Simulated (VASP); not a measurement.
# TlBr (Pm-3m) in VASP: dielectric tensor with PBE

Aim: the dielectric tensor of TlBr with PBE.

Program: VASP 6.6.1. These are calculated values, not measurements. Logs are shortened: lines on timing, memory, paths and dates and some standing lists are left out, and cuts for length are marked.

## Step 1: The cell of the first run

It takes space group Pm-3m (No. 221, cubic). Conventional cell: a = 3.980 Å, b = 3.980 Å, c = 3.980 Å, α = 90.00°, β = 90.00°, γ = 90.00°. Within 4.5 Å of Tl (site symmetry m-3m) lie 8 Br at 3.45 Å and 6 Tl at 3.98 Å. Within 4.5 Å of Br (site symmetry m-3m) lie 8 Tl at 3.45 Å and 6 Br at 3.98 Å.

## Step 2: Dielectric tensor, PBE

Input file INCAR:

```
SYSTEM = TlBr
PREC     = Accurate       ! precision mode
ENCUT    = 400            ! plane-wave cutoff, eV
EDIFF    = 1E-8           ! SCF threshold, eV
ISMEAR   = 0              ! smearing method
SIGMA    = 0.01           ! smearing width, eV
LREAL    = .FALSE.        ! projectors in reciprocal space
LASPH    = .TRUE.         ! aspherical terms in the spheres
NELM     = 120            ! most SCF steps
ALGO     = Normal         ! electronic algorithm
ISIF     = 2              ! what is computed and relaxed
LWAVE    = .FALSE.        ! write WAVECAR
LCHARG   = .FALSE.        ! write CHGCAR
GGA      = PE             ! functional
LEPSILON = .TRUE.         ! dielectric tensor by DFPT
GGA_COMPAT= .FALSE.
```

Input file KPOINTS:

```
regular mesh
0
G
  7 7 7
  0 0 0
```

Input file POSCAR:

```
TlBr
1.0
    3.9800000000      0.0000000000      0.0000000000
    0.0000000000      3.9800000000      0.0000000000
    0.0000000000      0.0000000000      3.9800000000
Tl Br
1 1
Direct
    0.0000000000      0.0000000000      0.0000000000
    0.5000000000      0.5000000000      0.5000000000
```

Potentials or basis: VASP PAW PBE potentials, release 64 (Tl_d, Br).

Started as:

```sh
> cat potpaw_PBE.64/Tl_d/POTCAR potpaw_PBE.64/Br/POTCAR > POTCAR
> mpirun -np 1 vasp_std > vasp.out
```

OUTCAR:

```text
SYSTEM = TlBr
   PREC = Accurate
   ENCUT = 400
   EDIFF = 1E-8
   ISMEAR = 0
   LREAL = .FALSE.
   LASPH = .TRUE.
   NELM = 120
   ISIF = 2
   GGA = PE
   LEPSILON = .TRUE.

 ion  position               nearest neighbor table
   1  0.000  0.000  0.000-   2 3.45   2 3.45   2 3.45   2 3.45   2 3.45   2 3.45   2 3.45   2 3.45

   2  0.500  0.500  0.500-   1 3.45   1 3.45   1 3.45   1 3.45   1 3.45   1 3.45   1 3.45   1 3.45

  LATTYP: Found a simple cubic cell.
 ALAT       =     3.9800000000

  Lattice vectors:

 A1 = (   3.9800000000,   0.0000000000,   0.0000000000)
 A2 = (   0.0000000000,   3.9800000000,   0.0000000000)
 A3 = (   0.0000000000,   0.0000000000,   3.9800000000)

Analysis of symmetry for initial positions (statically):
=====================================================================
 Subroutine PRICEL returns:
 Original cell was already a primitive cell.

 Routine SETGRP: Setting up the symmetry group for a
 simple cubic supercell.

 Subroutine GETGRP returns: Found 48 space group operations
 (whereof 48 operations were pure point group operations)
 out of a pool of 48 trial point group operations.

The static configuration has the point symmetry O_h .

Analysis of symmetry for dynamics (positions and initial velocities):
=====================================================================
 Subroutine PRICEL returns:
 Original cell was already a primitive cell.

 Routine SETGRP: Setting up the symmetry group for a
 simple cubic supercell.

 Subroutine GETGRP returns: Found 48 space group operations
 (whereof 48 operations were pure point group operations)
 out of a pool of 48 trial point group operations.

The dynamic configuration has the point symmetry O_h .

 Subroutine INISYM returns: Found 48 space group operations
 (whereof 48 operations are pure point group operations),
 and found     1 'primitive' translations

----------------------------------------------------------------------------------------

                                     Primitive cell

[... 488 lines left out ...]
     3.980000000  0.000000000  0.000000000     0.251256281  0.000000000  0.000000000
     0.000000000  3.980000000  0.000000000     0.000000000  0.251256281  0.000000000
     0.000000000  0.000000000  3.980000000     0.000000000  0.000000000  0.251256281

 POSITION                                       TOTAL-FORCE (eV/Angst)
 -----------------------------------------------------------------------------------
      0.00000      0.00000      0.00000         0.000000      0.000000      0.000000
      1.99000      1.99000      1.99000         0.000000      0.000000      0.000000
 -----------------------------------------------------------------------------------
    total drift:                               -0.000000      0.000000      0.000000

  FREE ENERGIE OF THE ION-ELECTRON SYSTEM (eV)
  ---------------------------------------------------
  free  energy   TOTEN  =        -5.5326196793 eV

  energy  without entropy=       -5.5326196793  energy(sigma->0) =       -5.53261968

 HEAD OF MICROSCOPIC STATIC DIELECTRIC TENSOR (INDEPENDENT PARTICLE, excluding Hartree and local field effects)
 ------------------------------------------------------
           6.517734     0.000000    -0.000000
           0.000000     6.517734     0.000000
          -0.000000     0.000000     6.517734
 ------------------------------------------------------

 Free energy of the ion-electron system (eV)
  ---------------------------------------------------
  ---------------------------------------------------
  free energy    TOTEN  =        -0.96850261 eV

  energy without entropy =       -0.96850261

------------------------ aborting loop because EDIFF is reached ----------------------------------------

--------------------------------------- Ionic step        2  -------------------------------------------

------------------------ aborting loop because EDIFF is reached ----------------------------------------

--------------------------------------- Ionic step        3  -------------------------------------------

 Free energy of the ion-electron system (eV)
  ---------------------------------------------------
  ---------------------------------------------------
  free energy    TOTEN  =        -0.96850257 eV

  energy without entropy =       -0.96850257

------------------------ aborting loop because EDIFF is reached ----------------------------------------

 PIEZOELECTRIC TENSOR FIELD DIRECTION 3  (e Angst)
 -----------------------------------------------------------------------------
    -0.00308  0.00000 -0.00000           (  0.00000  0.00000  0.00000)
     0.00000 -0.00308  0.00000           (  0.00000  0.00000 -0.00000)
    -0.00000  0.00000  0.00678           (  0.00000 -0.00000 -0.00001)

 PIEZOELECTRIC TENSOR FIELD DIRECTION 3  (C/m^2)
 -----------------------------------------------------------------------------
    -0.00078  0.00000 -0.00000
     0.00000 -0.00078  0.00000
    -0.00000  0.00000  0.00172

 MACROSCOPIC STATIC DIELECTRIC TENSOR (including local field effects in DFT)
 ------------------------------------------------------
           6.015340     0.000000     0.000000
           0.000000     6.015340     0.000000
           0.000000     0.000000     6.015340
 ------------------------------------------------------

 PIEZOELECTRIC TENSOR (including local field effects)  for field in x, y, z        (e  Angst)
          XX          YY          ZZ          XY          YZ          ZX
  --------------------------------------------------------------------------------
  x     0.00000     0.00000     0.00000     0.00000     0.00000     0.00000
  y     0.00000     0.00000     0.00000     0.00000     0.00000     0.00000
  z     0.00000     0.00000     0.00000     0.00000     0.00000     0.00000

 PIEZOELECTRIC TENSOR (including local field effects)  for field in x, y, z        (C/m^2)
          XX          YY          ZZ          XY          YZ          ZX
  --------------------------------------------------------------------------------
  x     0.00000     0.00000     0.00000     0.00000     0.00000     0.00000
  y     0.00000     0.00000     0.00000     0.00000     0.00000     0.00000
  z     0.00000     0.00000     0.00000     0.00000     0.00000     0.00000

 BORN EFFECTIVE CHARGES (including local field effects) (in |e|, cummulative output)
 ---------------------------------------------------------------------------------
 ion    1
    1     2.10926     0.00000     0.00000
    2     0.00000     2.10926     0.00000
    3    -0.00000    -0.00000     2.10926
 ion    2
    1    -2.10926    -0.00000    -0.00000
    2    -0.00000    -2.10926     0.00000
    3     0.00000     0.00000    -2.10926
```

It took 2.2 min on 1 thread of Intel Xeon Platinum 8259CL at 2.50GHz (Skylake/Cascade Lake), shared host; peak memory 0.21 GiB.

What came out:

```
Band gap on the k mesh                  : 2.30 eV
Electronic dielectric tensor (diagonal) : 6.02
Born charges (mean of the diagonal)     : Tl +2.11; Br -2.11 e
```

Electronic dielectric tensor:
```
6.02 0.00 0.00
0.00 6.02 0.00
0.00 0.00 6.02
```

Born effective charge tensors (e):
atom 1, Tl
```
2.11 0.00 0.00
0.00 2.11 0.00
0.00 0.00 2.11
```
atom 2, Br
```
-2.11  0.00  0.00
 0.00 -2.11  0.00
 0.00  0.00 -2.11
```

Caveat: spin-orbit coupling is left out, which moves the levels of the heavy elements; an odd mesh through Γ misses points on the zone boundary, where band edges can lie.
